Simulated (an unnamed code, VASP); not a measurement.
**Si in VASP and in the unnamed code**

```
Si
1.0
     0.00000    2.70087    2.70087
     2.70087    0.00000    2.70087
     2.70087    2.70087    0.00000
Si
2
Direct
  0.00000 0.00000 0.00000
  0.25000 0.25000 0.25000
```

Alike in both runs: functional LDA; k mesh 10 × 10 × 10; occupations gaussian, width 0.02 eV; no spin polarisation.

The unnamed code relaxed the structure, and its values are those at the end. VASP's run is a single point on that final structure, the one shown.

```csv
,VASP,unnamed code
version,VASP 6.6.1,unnamed code
potentials or method,"VASP PAW LDA potentials, release 64 (Si), cutoff 500 eV","scalar-relativistic, plane waves, PAW"
valence electrons in the cell,8,8
```

```tsv
	VASP	unnamed code	unnamed code less VASP
gap on the k mesh at the Fermi level (eV)	0.45	0.46	+0.003
least direct gap on the mesh (eV)	2.53	2.53	+0.001
pressure (GPa)	0.1	0.0	-0.06
```

LDA's correlation is that of Perdew and Zunger in VASP and of Perdew and Wang (1992) in the unnamed code.

Time and hardware:

|  | VASP | unnamed code |
| --- | --- | --- |
| wall time | not given | 4.9 s |
| run on | 1 core | 2 threads |
| processor | Intel Xeon Platinum 8375C (Ice Lake) | Intel Xeon at 2.3 GHz |
| launch command | `mpirun -np 1 vasp_std > vasp.out` | `dft run input.yaml --threads 2 --pin off --max-ram 6144MiB --backend cpu --events-out ev --progress --plain --runs-dir out` |

Each time is that of a single run on a host shared with other jobs, which can slow it. The unnamed code's time covers its whole relaxation, of 2 steps. The unnamed code was a development build.
